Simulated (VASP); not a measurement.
# InSb in VASP: notebook

InSb is run at these levels: PBE; tasks: electric field gradients, density of states.

All numbers are computed with VASP 6.6.1; they aren't measurements. Logs are shortened: lines on timing, memory, paths and dates and some standing lists are left out, and cuts for length are marked.

## 1. The cell of the first run

Symmetry: F-43m, No. 216, cubic system. Conventional cell: a = 6.435 Å, b = 6.435 Å, c = 6.435 Å, α = 90.00°, β = 90.00°, γ = 90.00°. Within 3.7 Å of In (site symmetry -43m) lie 4 Sb at 2.79 Å. Within 3.7 Å of Sb (site symmetry -43m) lie 4 In at 2.79 Å.

## 2. Electric field gradients, PBE (volume scaled by 0.98)

INCAR reads:

```
PREC = Accurate ; ENCUT = 520
EDIFF = 1E-8 ; ISMEAR = -1
SIGMA = 0.03 ; LREAL = False
LASPH = True ; NELM = 60
ALGO = Normal ; ISIF = 2
LWAVE = False ; LCHARG = False
GGA = PE ; LEFG = True
NBANDS = 16
```

KPOINTS reads:

```
Automatic mesh
0
Gamma
  10 10 10
```

POSCAR reads:

```
InSb
1.0
    0.0000000000      3.2173604188      3.2173604188
    3.2173604188      0.0000000000      3.2173604188
    3.2173604188      3.2173604188      0.0000000000
In Sb
1 1
Direct
    0.0000000000      0.0000000000      0.0000000000
    0.7500000000      0.7500000000      0.7500000000
```

Potentials or basis: VASP PAW PBE potentials, release 64 (In_d, Sb).

Started as:

```sh
> cat potpaw_PBE.64/In_d/POTCAR potpaw_PBE.64/Sb/POTCAR > POTCAR
> mpirun -np 1 vasp_std > vasp.out
```

OUTCAR:

```text
PREC = Accurate
   ENCUT = 520
   EDIFF = 1E-8
   ISMEAR = -1
   LREAL = False
   LASPH = True
   NELM = 60
   ISIF = 2
   GGA = PE

 ion  position               nearest neighbor table
   1  0.000  0.000  0.000-   2 2.79   2 2.79   2 2.79   2 2.79
   2  0.750  0.750  0.750-   1 2.79   1 2.79   1 2.79   1 2.79

  LATTYP: Found a face centered cubic cell.
 ALAT       =     6.4347208376

  Lattice vectors:

 A1 = (   0.0000000000,   3.2173604188,   3.2173604188)
 A2 = (   3.2173604188,   0.0000000000,   3.2173604188)
 A3 = (   3.2173604188,   3.2173604188,   0.0000000000)

Analysis of symmetry for initial positions (statically):
=====================================================================
 Subroutine PRICEL returns:
 Original cell was already a primitive cell.

 Routine SETGRP: Setting up the symmetry group for a
 face centered cubic supercell.

 Subroutine GETGRP returns: Found 24 space group operations
 (whereof 24 operations were pure point group operations)
 out of a pool of 48 trial point group operations.

The static configuration has the point symmetry T_d .

Analysis of symmetry for dynamics (positions and initial velocities):
=====================================================================
 Subroutine PRICEL returns:
 Original cell was already a primitive cell.

 Routine SETGRP: Setting up the symmetry group for a
 face centered cubic supercell.

 Subroutine GETGRP returns: Found 24 space group operations
 (whereof 24 operations were pure point group operations)
 out of a pool of 48 trial point group operations.

The dynamic configuration has the point symmetry T_d .

 Subroutine INISYM returns: Found 24 space group operations
 (whereof 24 operations are pure point group operations),
 and found     1 'primitive' translations

----------------------------------------------------------------------------------------

                                     Primitive cell

  volume of cell :      66.6084

  direct lattice vectors                    reciprocal lattice vectors
     0.000000000  3.217360419  3.217360419    -0.155406897  0.155406897  0.155406897
     3.217360419  0.000000000  3.217360419     0.155406897 -0.155406897  0.155406897
     3.217360419  3.217360419  0.000000000     0.155406897  0.155406897 -0.155406897

  length of vectors
     4.550034739  4.550034739  4.550034739     0.269172642  0.269172642  0.269172642

  position of ions in fractional coordinates (direct lattice)
     0.000000000  0.000000000  0.000000000
     0.750000000  0.750000000  0.750000000

  ion indices of the primitive-cell ions
   primitive index   ion index
                 1           1
                 2           2

----------------------------------------------------------------------------------------

 KPOINTS: Automatic mesh

Automatic generation of k-mesh.
 Grid dimensions read from file:
 generate k-points for:   10   10   10

 Generating k-lattice:

  Cartesian coordinates                     Fractional coordinates (reciprocal lattice)
    -0.015540690  0.015540690  0.015540690     0.100000000  0.000000000  0.000000000
     0.015540690 -0.015540690  0.015540690     0.000000000  0.100000000  0.000000000
     0.015540690  0.015540690 -0.015540690     0.000000000  0.000000000  0.100000000

  Length of vectors
     0.026917264  0.026917264  0.026917264

  Shift w.r.t. Gamma in fractional coordinates (k-lattice)
     0.000000000  0.000000000  0.000000000

 Subroutine IBZKPT returns following result:
 ===========================================

 Found     47 irreducible k-points:

 Following reciprocal coordinates:
            Coordinates               Weight
  0.000000  0.000000  0.000000      1.000000
  0.100000  0.000000  0.000000      8.000000
  0.200000  0.000000  0.000000      8.000000
  0.300000  0.000000  0.000000      8.000000
  0.400000  0.000000  0.000000      8.000000
  0.500000  0.000000  0.000000      4.000000
[... 16 lines left out ...]
  0.300000  0.300000  0.000000      6.000000
  0.400000  0.300000  0.000000     24.000000
 [... further k-points ...]
   k-points           NKPTS =     47   k-points in BZ     NKDIM =     47   number of bands    NBANDS=     16
   number of dos      NEDOS =    301   number of ions     NIONS =      2
   total plane-waves  NPLWV =  46656
   dimension x,y,z NGX =    36 NGY =   36 NGZ =   36
   dimension x,y,z NGXF=    72 NGYF=   72 NGZF=   72
   ions per type =               1   1
   NGX,Y,Z   is equivalent  to a cutoff of  13.15, 13.15, 13.15 a.u.
   NGXF,Y,Z  is equivalent  to a cutoff of  26.31, 26.31, 26.31 a.u.
 SYSTEM =  unknown system
   PREC   = accura    normal or accurate (medium, high low for compatibility)
   ISTART =      0    job   : 0-new  1-cont  2-samecut
   ICHARG =      2    charge: 1-file 2-atom 10-const
   ISPIN  =      1    spin polarized calculation?
   LNONCOLLINEAR =      F non collinear calculations
   LSORBIT =      F    spin-orbit coupling
   LASPH  =      T    aspherical Exc in radial PAW
   ENCUT  =  520.0 eV  38.22 Ry    6.18 a.u.   8.46  8.46  8.46*2*pi/ulx,y,z
   NELM   =     60;   NELMIN=  2; NELMDL= -5     # of ELM steps
   EDIFF  = 0.1E-07   stopping-criterion for ELM
   LREAL  =      F    real-space projection
   EDIFFG = 0.1E-06   stopping-criterion for IOM
   NSW    =      0    number of steps for IOM
   IBRION =     -1    ionic relax: 0-MD 1-quasi-New 2-CG
   NFREE  =      0    steps in history (QN), initial steepest desc. (CG)
   ISIF   =      2    stress and relaxation
   ISYM   =      2    0-nonsym 1-usesym 2-fastsym
   POTIM  = 0.5000    time-step for ionic-motion
   TEBEG  =    0.0;   TEEND  =   0.0 temperature during run
   PSTRESS=    0.0 pullay stress
   NELECT =      18.0000    total number of electrons
   NUPDOWN=      -1.0000    fix difference up-down
   EMIN   =  10.00;   EMAX   =-10.00  energy-range for DOS
   EFERMI =   0.00;   METHOD = LEGACY
   ISMEAR =    -1;   SIGMA  =   0.03  broadening in eV -4-tet -1-fermi 0-gaus
   EFERMI_NEDOS =   21; number of points for ismear=-14 and -15
   IALGO  =     38    algorithm
   IMIX   =      4    mixing-type and parameters
     AMIX     =   0.40;   BMIX     =  1.00
     AMIX_MAG =   1.60;   BMIX_MAG =  1.00
  volume/ion in A,a.u.               =      33.30       224.75
  Fermi-wavevector in a.u.,A,eV,Ry     =   1.058415  2.000114 15.241820  1.120242
  Thomas-Fermi vector in A             =   2.193723
   LORBIT       =      0    0 simple, 1 ext, 2 COOP (PROOUT), +10 PAW based schemes
   GGA     = PE    functional components
   LHFCALC =     F    Hartree Fock is set to
   AEXX    =    0.0000 exact exchange contribution
   IVDW    =     0    specifies the selected vdW correction
   LEPSILON=     F    determine dielectric tensor
   LRPA    =     F    only Hartree local field effects (RPA)
 non-spin polarized calculation
  energy-cutoff  :      520.00
  volume of cell :       66.61
 maximum number of plane-waves:      1823
 NGX is ok and might be reduce to    36
   NGX = 17   NGY = 17   NGZ = 17

 number of electron      17.9999998 magnetization

 Free energy of the ion-electron system (eV)
  ---------------------------------------------------
  ext. energy  EPLUGINS =         0.00000000
  ---------------------------------------------------
  free energy    TOTEN  =        -6.87461913 eV

  energy without entropy =       -6.87447004  energy(sigma->0) =       -6.87454459

 E-fermi :   5.3525     XC(G=0):  -8.7743

 val. band max:        5.3266171044   @ k =   0.0000   0.0000   0.0000
 cond. band min:       5.9006475298   @ k =   0.5000   0.0000   0.0000
 fundamental gap:      0.5740304255
 Fermi energy:         5.3525489992

 k-point     1 :       0.0000    0.0000    0.0000
  band No.  band energies     occupation
      1      -9.3258      2.00000
      2      -9.3258      2.00000
      3      -9.3258      2.00000
      4      -9.2346      2.00000
      5      -9.2346      2.00000
      6      -5.5247      2.00000
[... 8 lines left out ...]
     15      13.6478      0.00000
     16      13.6478      0.00000

 k-point     2 :       0.1000    0.0000    0.0000
  band No.  band energies     occupation
      1      -9.3309      2.00000
      2      -9.3235      2.00000
      3      -9.3235      2.00000
      4      -9.2348      2.00000
      5      -9.2348      2.00000
      6      -5.4308      2.00000
[... 8 lines left out ...]
     15      12.9853      0.00000
     16      12.9853      0.00000

 k-point     3 :       0.2000    0.0000    0.0000
  band No.  band energies     occupation
      1      -9.3440      2.00000
      2      -9.3178      2.00000
      3      -9.3178      2.00000
      4      -9.2350      2.00000
      5      -9.2350      2.00000
      6      -5.1594      2.00000
[... 8 lines left out ...]
     15      12.5900      0.00000
     16      12.5900      0.00000

 k-point     4 :       0.3000    0.0000    0.0000
  band No.  band energies     occupation
      1      -9.3599      2.00000
      2      -9.3115      2.00000
      3      -9.3115      2.00000
      4      -9.2345      2.00000
      5      -9.2345      2.00000
      6      -4.7512      2.00000
[... 8 lines left out ...]
     15      12.8534      0.00000
     16      12.8534      0.00000

 k-point     5 :       0.4000    0.0000    0.0000
  band No.  band energies     occupation
      1      -9.3726      2.00000
      2      -9.3070      2.00000
      3      -9.3070      2.00000
      4      -9.2334      2.00000
      5      -9.2334      2.00000
      6      -4.3167      2.00000
[... 8 lines left out ...]
     15      13.7272      0.00000
     16      13.7272      0.00000

 k-point     6 :       0.5000    0.0000    0.0000
  band No.  band energies     occupation
      1      -9.3774      2.00000
      2      -9.3055      2.00000
      3      -9.3055      2.00000
      4      -9.2328      2.00000
      5      -9.2328      2.00000
      6      -4.1050      2.00000
[... 8 lines left out ...]
     15      14.5703      0.00000
     16      14.5703      0.00000
[... 267 lines left out ...]
 k-point    21 :      -0.3000    0.2000    0.0000
  band No.  band energies     occupation
      1      -9.3779      2.00000
      2      -9.3017      2.00000
      3      -9.3017      2.00000
      4      -9.2366      2.00000
      5      -9.2349      2.00000
      6      -4.1877      2.00000
[... 8 lines left out ...]
     15      13.4680      0.00000
     16      14.7732      0.00000

 k-point    22 :      -0.2000    0.2000    0.0000
  band No.  band energies     occupation
      1      -9.3663      2.00000
      2      -9.3087      2.00000
      3      -9.3056      2.00000
      4      -9.2377      2.00000
      5      -9.2335      2.00000
      6      -4.6078      2.00000
[... 8 lines left out ...]
     15      13.7251      0.00000
     16      14.2641      0.00000

 k-point    23 :       0.3000    0.3000    0.0000
  band No.  band energies     occupation
      1      -9.3846      2.00000
      2      -9.2949      2.00000
      3      -9.2949      2.00000
      4      -9.2478      2.00000
      5      -9.2283      2.00000
      6      -4.4709      2.00000
[... 8 lines left out ...]
     15      14.5383      0.00000
     16      15.1043      0.00000

 k-point    24 :       0.4000    0.3000    0.0000
  band No.  band energies     occupation
      1      -9.3945      2.00000
      2      -9.2901      2.00000
      3      -9.2891      2.00000
      4      -9.2496      2.00000
      5      -9.2276      2.00000
      6      -4.1098      2.00000
[... 8 lines left out ...]
     15      14.9933      0.00000
     16      15.5152      0.00000

 [... further k-points ...]
[... 5 lines left out ...]
  --------------------------------------------------------------------------------------
  -------------------------------------------------------------------------------------
  Total        1.7493279      1.7493279      1.7493279      0.0000000      0.0000000      0.0000000
  in kB       42.0777649     42.0777649     42.0777649      0.0000000      0.0000000      0.0000000
  external PRESSURE =      42.0777649 kB  Pullay stress =       0.0000000 kB

 VOLUME and BASIS-vectors are now :
 -----------------------------------------------------------------------------
  energy-cutoff  :      520.00
  volume of cell :       66.61
      direct lattice vectors                 reciprocal lattice vectors
     0.000000000  3.217360419  3.217360419    -0.155406897  0.155406897  0.155406897
     3.217360419  0.000000000  3.217360419     0.155406897 -0.155406897  0.155406897
     3.217360419  3.217360419  0.000000000     0.155406897  0.155406897 -0.155406897

 POSITION                                       TOTAL-FORCE (eV/Angst)
 -----------------------------------------------------------------------------------
      0.00000      0.00000      0.00000         0.000000      0.000000      0.000000
      4.82604      4.82604      4.82604        -0.000000     -0.000000     -0.000000
 -----------------------------------------------------------------------------------
    total drift:                                0.000000      0.000000      0.000000

  FREE ENERGIE OF THE ION-ELECTRON SYSTEM (eV)
  ---------------------------------------------------
  free  energy   TOTEN  =        -6.8746191344 eV

  energy  without entropy=       -6.8744700398  energy(sigma->0) =       -6.87454459

 Electric field gradients (V/A^2)
---------------------------------------------------------------------
 ion       V_xx      V_yy      V_zz      V_xy      V_xz      V_yz
---------------------------------------------------------------------
   1       0.000    -0.000     0.000     0.001     0.001     0.001
   2       0.000    -0.000    -0.000    -0.000    -0.000    -0.000
---------------------------------------------------------------------

 Electric field gradients after diagonalization (V/A^2)
 (convention: |V_zz| > |V_xx| > |V_yy|)
----------------------------------------------------------------------
 ion       V_xx      V_yy      V_zz     asymmetry (V_yy - V_xx)/ V_zz
----------------------------------------------------------------------
   1      -0.001    -0.001     0.001       0.000
   2       0.000     0.000    -0.000       0.000
----------------------------------------------------------------------

           NMR quadrupolar parameters

 Cq : quadrupolar parameter    Cq=e*Q*V_zz/h
 eta: asymmetry parameters     (V_yy - V_xx)/ V_zz
 Q  : nuclear electric quadrupole moment in mb (millibarn)
----------------------------------------------------------------------
 ion       Cq(MHz)       eta       Q (mb)
----------------------------------------------------------------------
   1       0.000       0.000       1.000
   2      -0.000       0.000       1.000
----------------------------------------------------------------------
```

Wall time 42 s (1 thread of Intel Xeon Platinum 8488C (Sapphire Rapids), shared host); peak memory 0.23 GiB.

What came out:

```yaml
Free_energy: -6.8746 eV
Pressure: 4.2 GPa
Band_gap_on_the_k_mesh: zero (filled and empty bands touch)
```

Levels at points of the mesh, in eV from the Fermi level:
```
           k point  band 7  band 8  band 9  band 10  band 11  band 12
(0.00, 0.00, 0.00)   -0.10   -0.03   -0.03    -0.03     2.93     2.93
(0.50, 0.00, 0.00)   -5.74   -1.06   -1.06     0.55     3.79     3.79
(0.50, 0.50, 0.00)   -6.03   -2.36   -2.36     1.28     1.29     8.25
```

Caveat: without QUAD_EFG the Cq values of the log hold for a quadrupole moment of 1 mb, not for the nuclei; spin-orbit coupling is left out, which moves the levels of the heavy elements.

(Part 1 of 2 ends here.)
